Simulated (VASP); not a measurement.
# Mg5ZnO6 (an interface model) in VASP: further runs

Mg5ZnO6 (an interface model) is run at these levels: PBEsol; tasks: single point.

All numbers are computed with VASP 6.6.1; they aren't measurements. Logs are shortened: lines on timing, memory, paths and dates and some standing lists are left out, and cuts for length are marked.

## (1) The cell of the first run

The cell holds layers of an interface, 24 atoms: a = 5.331 Å, b = 3.302 Å, c = 16.630 Å, α = 90.00°, β = 90.00°, γ = 90.00°.

## (2) Single point, PBEsol

INCAR reads:

```
PREC     = Accurate       # precision mode
ENCUT    = 520            # plane-wave cutoff, eV
EDIFF    = 1E-6           # SCF threshold, eV
ISMEAR   = -1             # smearing method
SIGMA    = 0.05           # smearing width, eV
LREAL    = False          # projectors in reciprocal space
LASPH    = True           # aspherical terms in the spheres
NELM     = 120            # most SCF steps
ALGO     = Normal         # electronic algorithm
ISIF     = 2              # what is computed and relaxed
LWAVE    = False          # write WAVECAR
LCHARG   = True           # write CHGCAR
GGA      = PS             # functional
LELF     = True           # ELF
LVHAR    = True         
NBANDS   = 76             # bands
GGA_COMPAT= False
```

KPOINTS reads:

```
Automatic mesh
0
Gamma
  4 6 1
```

POSCAR reads:

```
Mg5ZnO6
1.0
    0.0000000000      0.0000000000      5.3307830000
    3.3019390000      0.0000000000      0.0000000000
    0.0000000000     16.6303734084      0.0000000000
Zn Mg O
2 10 12
Direct
    0.4941800000      0.5000000000      0.0509850000
    0.9941770000      0.0000000000      0.1067890000
    0.4982050000      0.0000000000      0.2166150000
    0.5007740000      0.5000000000      0.3839850000
    0.5007340000      0.0000000000      0.5514540000
    0.5006890000      0.5000000000      0.7189550000
    0.5010290000      0.0000000000      0.8864860000
    0.0010260000      0.5000000000      0.2712920000
    0.0006880000      0.0000000000      0.4388210000
    0.0007340000      0.5000000000      0.6063220000
    0.0007760000      0.0000000000      0.7737910000
    0.9982050000      0.5000000000      0.9411600000
    0.3704630000      0.0000000000      0.1046380000
    0.3778320000      0.5000000000      0.2711060000
    0.3792410000      0.0000000000      0.4384850000
    0.3792340000      0.5000000000      0.6059860000
    0.3791690000      0.0000000000      0.7734670000
    0.3744540000      0.5000000000      0.9387190000
    0.8704630000      0.5000000000      0.0531340000
    0.8744510000      0.0000000000      0.2190570000
    0.8791670000      0.5000000000      0.3843080000
    0.8792330000      0.0000000000      0.5517880000
    0.8792420000      0.5000000000      0.7192890000
    0.8778360000      0.0000000000      0.8866680000
```

Potentials or basis: VASP PAW PBE potentials, release 64 (Zn, Mg, O).

On the command line:

```sh
$ cat potpaw_PBE.64/Zn/POTCAR potpaw_PBE.64/Mg/POTCAR potpaw_PBE.64/O/POTCAR > POTCAR
$ mpirun -np 1 vasp_std > vasp.out
```

OUTCAR:

```text
PREC = Accurate
   ENCUT = 520
   EDIFF = 1E-6
   ISMEAR = -1
   LREAL = False
   LASPH = True
   NELM = 120
   ISIF = 2
   GGA = PS

 ion  position               nearest neighbor table
   1  0.494  0.500  0.051-  18 1.97  13 1.99  13 1.99  19 2.01   7 3.20   7 3.20   3 3.21   3 3.21
                            12 3.21  12 3.25
   2  0.994  0.000  0.107-  20 1.97  19 1.99  19 1.99  13 2.01   8 3.20   8 3.20  12 3.21  12 3.21
                             3 3.21   3 3.25
   3  0.498  0.000  0.217-  13 1.98  14 1.99  14 1.99  20 2.01   1 3.21   1 3.21   2 3.21   4 3.24
                             4 3.24   2 3.25   8 3.25   8 3.25   8 3.28   8 3.28
   4  0.501  0.500  0.384-  14 1.99  15 1.99  15 1.99  21 2.02   3 3.24   3 3.24   5 3.24   5 3.24
                             8 3.26   8 3.26   9 3.26   9 3.26   9 3.27   9 3.27
   5  0.501  0.000  0.551-  15 1.99  16 1.99  16 1.99  22 2.02   4 3.24   4 3.24   6 3.24   6 3.24
                             9 3.26   9 3.26  10 3.27  10 3.27  10 3.27  10 3.27
   6  0.501  0.500  0.719-  16 1.99  17 1.99  17 1.99  23 2.02   5 3.24   5 3.24   7 3.24   7 3.24
                            10 3.26  10 3.26  11 3.26  11 3.26  11 3.27  11 3.27
   7  0.501  0.000  0.886-  18 1.98  18 1.98  17 1.99  24 2.01   1 3.20   1 3.20   6 3.24   6 3.24
                            12 3.25  12 3.25  11 3.26  11 3.26  12 3.28  12 3.28
   8  0.001  0.500  0.271-  20 1.98  20 1.98  21 1.99  14 2.01   2 3.20   2 3.20   9 3.24   9 3.24
                             3 3.25   3 3.25   4 3.26   4 3.26   3 3.28   3 3.28
   9  0.001  0.000  0.439-  22 1.99  21 1.99  21 1.99  15 2.02  10 3.24  10 3.24   8 3.24   8 3.24
[... 5 lines left out ...]
  12  0.998  0.500  0.941-  19 1.98  24 1.99  24 1.99  18 2.01   2 3.21   2 3.21   1 3.21  11 3.24
                            11 3.24   1 3.25   7 3.25   7 3.25   7 3.28   7 3.28
  13  0.370  0.000  0.105-   3 1.98   1 1.99   1 1.99   2 2.01
  14  0.378  0.500  0.271-   4 1.99   3 1.99   3 1.99   8 2.01
  15  0.379  0.000  0.438-   5 1.99   4 1.99   4 1.99   9 2.02
  16  0.379  0.500  0.606-   6 1.99   5 1.99   5 1.99  10 2.02
  17  0.379  0.000  0.773-   7 1.99   6 1.99   6 1.99  11 2.02
  18  0.374  0.500  0.939-   1 1.97   7 1.98   7 1.98  12 2.01
  19  0.870  0.500  0.053-  12 1.98   2 1.99   2 1.99   1 2.01
  20  0.874  0.000  0.219-   2 1.97   8 1.98   8 1.98   3 2.01
  21  0.879  0.500  0.384-   8 1.99   9 1.99   9 1.99   4 2.02
  22  0.879  0.000  0.552-   9 1.99  10 1.99  10 1.99   5 2.02
  23  0.879  0.500  0.719-  10 1.99  11 1.99  11 1.99   6 2.02
  24  0.878  0.000  0.887-  11 1.99  12 1.99  12 1.99   7 2.01

  LATTYP: Found a simple orthorhombic cell.
 ALAT       =     3.3019390000
 B/A-ratio  =     1.6144401820
 C/A-ratio  =     5.0365477401

  Lattice vectors:

 A1 = (  -3.3019390000,   0.0000000000,   0.0000000000)
 A2 = (   0.0000000000,   0.0000000000,   5.3307830000)
 A3 = (   0.0000000000,  16.6303734084,   0.0000000000)

Analysis of symmetry for initial positions (statically):
=====================================================================
 Subroutine PRICEL returns:
 Original cell was already a primitive cell.

 Routine SETGRP: Setting up the symmetry group for a
 simple orthorhombic supercell.

 Subroutine GETGRP returns: Found  4 space group operations
 (whereof  2 operations were pure point group operations)
 out of a pool of  8 trial point group operations.

The static configuration has the point symmetry C_1h.
 The point group associated with its full space group is C_2v.

Analysis of symmetry for dynamics (positions and initial velocities):
=====================================================================
 Subroutine PRICEL returns:
 Original cell was already a primitive cell.

 Routine SETGRP: Setting up the symmetry group for a
 simple orthorhombic supercell.

 Subroutine GETGRP returns: Found  4 space group operations
 (whereof  2 operations were pure point group operations)
 out of a pool of  8 trial point group operations.

The dynamic configuration has the point symmetry C_1h.
 The point group associated with its full space group is C_2v.

 Subroutine INISYM returns: Found  4 space group operations
 (whereof  2 operations are pure point group operations),
 and found     1 'primitive' translations

----------------------------------------------------------------------------------------

                                     Primitive cell

  volume of cell :     292.7265

  direct lattice vectors                    reciprocal lattice vectors
     0.000000000  0.000000000  5.330783000     0.000000000  0.000000000  0.187589703
     3.301939000  0.000000000  0.000000000     0.302852354  0.000000000  0.000000000
     0.000000000 16.630373408  0.000000000     0.000000000  0.060130941  0.000000000

  length of vectors
[... 61 lines left out ...]
 generate k-points for:    4    6    1

 Generating k-lattice:

  Cartesian coordinates                     Fractional coordinates (reciprocal lattice)
     0.000000000  0.000000000  0.046897426     0.250000000  0.000000000  0.000000000
     0.050475392  0.000000000  0.000000000     0.000000000  0.166666667  0.000000000
     0.000000000  0.060130941  0.000000000     0.000000000  0.000000000  1.000000000

  Length of vectors
     0.046897426  0.050475392  0.060130941

  Shift w.r.t. Gamma in fractional coordinates (k-lattice)
     0.000000000  0.000000000  0.000000000

 Subroutine IBZKPT returns following result:
 ===========================================

 Found     12 irreducible k-points:

 Following reciprocal coordinates:
            Coordinates               Weight
  0.000000  0.000000  0.000000      1.000000
  0.250000  0.000000  0.000000      2.000000
  0.500000  0.000000  0.000000      1.000000
  0.000000  0.166667  0.000000      2.000000
  0.250000  0.166667  0.000000      4.000000
  0.500000  0.166667  0.000000      2.000000
  0.000000  0.333333  0.000000      2.000000
  0.250000  0.333333  0.000000      4.000000
  0.500000  0.333333  0.000000      2.000000
  0.000000  0.500000  0.000000      1.000000
  0.250000  0.500000  0.000000      2.000000
  0.500000  0.500000  0.000000      1.000000
   k-points           NKPTS =     12   k-points in BZ     NKDIM =     12   number of bands    NBANDS=     76
   number of dos      NEDOS =    301   number of ions     NIONS =     24
   total plane-waves  NPLWV = 141120
   dimension x,y,z NGX =    40 NGY =   28 NGZ =  126
   dimension x,y,z NGXF=    80 NGYF=   56 NGZF=  252
   ions per type =               2  10  12
   NGX,Y,Z   is equivalent  to a cutoff of  12.47, 14.10, 12.60 a.u.
   NGXF,Y,Z  is equivalent  to a cutoff of  24.95, 28.19, 25.19 a.u.
 SYSTEM =  unknown system
   PREC   = accura    normal or accurate (medium, high low for compatibility)
   ISTART =      0    job   : 0-new  1-cont  2-samecut
   ICHARG =      2    charge: 1-file 2-atom 10-const
   ISPIN  =      1    spin polarized calculation?
   LNONCOLLINEAR =      F non collinear calculations
   LSORBIT =      F    spin-orbit coupling
   LASPH  =      T    aspherical Exc in radial PAW
   ENCUT  =  520.0 eV  38.22 Ry    6.18 a.u.   9.91  6.14 30.92*2*pi/ulx,y,z
   NELM   =    120;   NELMIN=  2; NELMDL= -5     # of ELM steps
   EDIFF  = 0.1E-05   stopping-criterion for ELM
   LREAL  =      F    real-space projection
[... 7 lines left out ...]
   TEBEG  =    0.0;   TEEND  =   0.0 temperature during run
   PSTRESS=    0.0 pullay stress
   NELECT =     116.0000    total number of electrons
   NUPDOWN=      -1.0000    fix difference up-down
   EMIN   =  10.00;   EMAX   =-10.00  energy-range for DOS
   EFERMI =   0.00;   METHOD = LEGACY
   ISMEAR =    -1;   SIGMA  =   0.05  broadening in eV -4-tet -1-fermi 0-gaus
   EFERMI_NEDOS =   21; number of points for ismear=-14 and -15
   IALGO  =     38    algorithm
   IMIX   =      4    mixing-type and parameters
     AMIX     =   0.40;   BMIX     =  1.00
     AMIX_MAG =   1.60;   BMIX_MAG =  1.00
  volume/ion in A,a.u.               =      12.20        82.31
  Fermi-wavevector in a.u.,A,eV,Ry     =   1.202468  2.272335 19.673058  1.445929
  Thomas-Fermi vector in A             =   2.338248
   LORBIT       =      0    0 simple, 1 ext, 2 COOP (PROOUT), +10 PAW based schemes
   GGA     = PS    functional components
   LHFCALC =     F    Hartree Fock is set to
   AEXX    =    0.0000 exact exchange contribution
   IVDW    =     0    specifies the selected vdW correction
   LEPSILON=     F    determine dielectric tensor
   LRPA    =     F    only Hartree local field effects (RPA)
 non-spin polarized calculation
  energy-cutoff  :      520.00
  volume of cell :      292.73
 maximum number of plane-waves:      7912
 NGX is ok and might be reduce to    40

 number of electron     116.0000021 magnetization

 Free energy of the ion-electron system (eV)
  ---------------------------------------------------
  ext. energy  EPLUGINS =         0.00000000
  ---------------------------------------------------
  free energy    TOTEN  =      -141.95796542 eV

  energy without entropy =     -141.95796542  energy(sigma->0) =     -141.95796542

 E-fermi :   2.3756     XC(G=0): -10.0361

 val. band max:        1.2425728077   @ k =   0.0000   0.0000   0.0000
 cond. band min:       3.4251889460   @ k =   0.0000   0.0000   0.0000
 fundamental gap:      2.1826161383
 Fermi energy:         2.3755698495

 k-point     1 :       0.0000    0.0000    0.0000
  band No.  band energies     occupation
      1     -15.8240      2.00000
      2     -15.3402      2.00000
      3     -15.3204      2.00000
      4     -15.2322      2.00000
      5     -15.1134      2.00000
      6     -15.0023      2.00000
[... 865 lines left out ...]
     69       8.3178      0.00000
     70       8.3185      0.00000
 [bands above 70 left out]

------------------------ aborting loop because EDIFF is reached ----------------------------------------

  FORCE on cell =-STRESS in cart. coord.  units (eV):
  Direction    XX          YY          ZZ          XY          YZ          ZX
  --------------------------------------------------------------------------------------
  -------------------------------------------------------------------------------------
  Total       -4.9467702     -0.2009676    -11.2272004      0.0000000      0.0000000      0.0000000
  in kB      -27.0751126     -1.0999539    -61.4497341      0.0000000      0.0000000      0.0000000
  external PRESSURE =     -29.8749335 kB  Pullay stress =       0.0000000 kB

 VOLUME and BASIS-vectors are now :
 -----------------------------------------------------------------------------
  energy-cutoff  :      520.00
  volume of cell :      292.73
      direct lattice vectors                 reciprocal lattice vectors
     0.000000000  0.000000000  5.330783000     0.000000000  0.000000000  0.187589703
     3.301939000  0.000000000  0.000000000     0.302852354  0.000000000  0.000000000
     0.000000000 16.630373408  0.000000000     0.000000000  0.060130941  0.000000000

 POSITION                                       TOTAL-FORCE (eV/Angst)
 -----------------------------------------------------------------------------------
      1.65097      0.84790      2.63437         0.000000      0.006050      0.006828
      0.00000      1.77594      5.29974         0.000000     -0.006050      0.006828
      0.00000      3.60239      2.65582         0.000000      0.002139     -0.000741
      1.65097      6.38581      2.66952         0.000000      0.000513     -0.001034
      0.00000      9.17089      2.66930         0.000000      0.001130     -0.000803
      1.65097     11.95649      2.66906         0.000000      0.001453     -0.000766
[... 16 lines left out ...]
      1.65097     11.96204      4.68705         0.000000      0.000253      0.000576
      0.00000     14.74562      4.67955         0.000000      0.001102      0.000971
 -----------------------------------------------------------------------------------
    total drift:                               -0.000000      0.006131      0.044686

  FREE ENERGIE OF THE ION-ELECTRON SYSTEM (eV)
  ---------------------------------------------------
  free  energy   TOTEN  =      -141.9579654193 eV

  energy  without entropy=     -141.9579654192  energy(sigma->0) =     -141.95796542
```

Wall time 14 min (1 thread of Oxide Virtual Turin-like, shared host); peak memory 0.44 GiB.

Results:

- Free energy: -141.9580 eV
- Pressure: -3.0 GPa
- Largest force: 0.067 eV/Å
- Band gap on the k mesh: 2.18 eV

Forces on the atoms (eV/Å):
```
Zn   0.000  0.006  0.007
Zn   0.000 -0.006  0.007
Mg   0.000  0.002 -0.001
Mg   0.000  0.001 -0.001
Mg   0.000  0.001 -0.001
Mg   0.000  0.001 -0.001
Mg   0.000  0.000 -0.003
Mg   0.000  0.000 -0.003
Mg   0.000 -0.001 -0.001
Mg   0.000 -0.001 -0.001
Mg   0.000 -0.001 -0.001
Mg   0.000 -0.002 -0.001
O    0.000  0.056  0.018
O    0.000 -0.001  0.001
O    0.000  0.000  0.001
O    0.000 -0.001  0.001
O    0.000 -0.001  0.001
O    0.000 -0.064 -0.022
O    0.000 -0.056  0.018
O    0.000  0.064 -0.022
O    0.000  0.001  0.001
O    0.000  0.001  0.001
O    0.000  0.000  0.001
O    0.000  0.001  0.001
```

Caveat: the PAW data sets were made with another functional, which shifts forces and pressure a little.

## (3) Single point, PBEsol

This run uses another cell than the first one, of 12.50 Å³/atom.

INCAR reads:

```
SYSTEM = Mg5ZnO6
PREC = Accurate ; ENCUT = 520
EDIFF = 1E-6 ; ISMEAR = -1
SIGMA = 0.05 ; LREAL = .False.
LASPH = .True. ; NELM = 120
ALGO = Normal ; ISIF = 2
LWAVE = .False. ; LCHARG = .True.
GGA = PS ; LELF = .True.
LVHAR = .True. ; NBANDS = 76
GGA_COMPAT = .False.
```

KPOINTS reads:

```
Automatic mesh
0
Gamma
  4 6 1
  0 0 0
```

POSCAR reads:

```
Mg5ZnO6
1.0
    0.0000000000      0.0000000000      5.3307830000
    3.3019390000      0.0000000000      0.0000000000
    0.0000000000     17.0482370000      0.0000000000
Zn Mg O
2 10 12
Direct
    0.4985410000      0.5000000000      0.0537770000
    0.9985410000      0.0000000000      0.1075540000
    0.4985410000      0.0000000000      0.2151090000
    0.4985410000      0.5000000000      0.3828430000
    0.4985410000      0.0000000000      0.5505760000
    0.4985410000      0.5000000000      0.7183100000
    0.4985410000      0.0000000000      0.8860440000
    0.9985410000      0.5000000000      0.2710200000
    0.9985410000      0.0000000000      0.4387540000
    0.9985410000      0.5000000000      0.6064870000
    0.9985410000      0.0000000000      0.7742210000
    0.9985410000      0.5000000000      0.9419550000
    0.3774590000      0.0000000000      0.1075540000
    0.3774590000      0.5000000000      0.2710200000
    0.3774590000      0.0000000000      0.4387540000
    0.3774590000      0.5000000000      0.6064870000
    0.3774590000      0.0000000000      0.7742210000
    0.3774590000      0.5000000000      0.9419550000
    0.8774590000      0.5000000000      0.0537770000
    0.8774590000      0.0000000000      0.2151090000
    0.8774590000      0.5000000000      0.3828430000
    0.8774590000      0.0000000000      0.5505760000
    0.8774590000      0.5000000000      0.7183100000
    0.8774590000      0.0000000000      0.8860440000
```

Potentials or basis: VASP PAW PBE potentials, release 64 (Zn, Mg, O).

On the command line:

```sh
$ cat potpaw_PBE.64/Zn/POTCAR potpaw_PBE.64/Mg/POTCAR potpaw_PBE.64/O/POTCAR > POTCAR
$ mpirun -np 1 vasp_std > vasp.out
```

It took 10 min on 1 thread of Oxide Virtual Turin-like, shared host; peak memory 0.44 GiB.

Results (log left out):

```yaml
Free_energy: -141.8118 eV
Pressure: -5.6 GPa
Largest_force: 0.692 eV/Å
Band_gap_on_the_k_mesh: 2.07 eV
```

Forces in eV/Å, atoms in the order of the input:
```
Zn   0.000 -0.290  0.002
Zn   0.000 -0.247  0.070
Mg   0.000  0.402  0.057
Mg   0.000 -0.014 -0.102
Mg   0.000  0.001 -0.083
Mg   0.000  0.001 -0.075
Mg   0.000  0.197 -0.017
Mg   0.000 -0.120  0.006
Mg   0.000  0.008 -0.072
Mg   0.000  0.005 -0.082
Mg   0.000  0.017 -0.093
Mg   0.000  0.095 -0.061
O    0.000 -0.328 -0.113
O    0.000  0.076  0.096
O    0.000  0.009  0.082
O    0.000 -0.001  0.082
O    0.000  0.005  0.077
O    0.000 -0.159  0.021
O    0.000 -0.268 -0.026
O    0.000  0.683 -0.110
O    0.000 -0.022  0.076
O    0.000 -0.007  0.081
O    0.000 -0.012  0.082
O    0.000 -0.033  0.102
```

Stress tensor (GPa, compression positive):
```
-5.14  0.00  0.00
 0.00 -4.25 -0.01
 0.00 -0.01 -7.38
```

Levels at points of the mesh, in eV from the valence-band top:
```tsv
k point	band 56	band 57	band 58	band 59	band 60	band 61
(0.00, 0.00, 0.00)	-0.40	-0.14	0.00	2.07	3.23	3.54
(0.50, 0.00, 0.00)	-0.49	-0.46	-0.36	4.38	4.41	5.06
(0.00, 0.50, 0.00)	-1.14	-0.79	-0.79	6.32	6.42	6.67
(0.50, 0.50, 0.00)	-1.12	-0.84	-0.80	6.12	6.15	6.35
```

Caveat: the PAW data sets were made with another functional, which shifts forces and pressure a little.
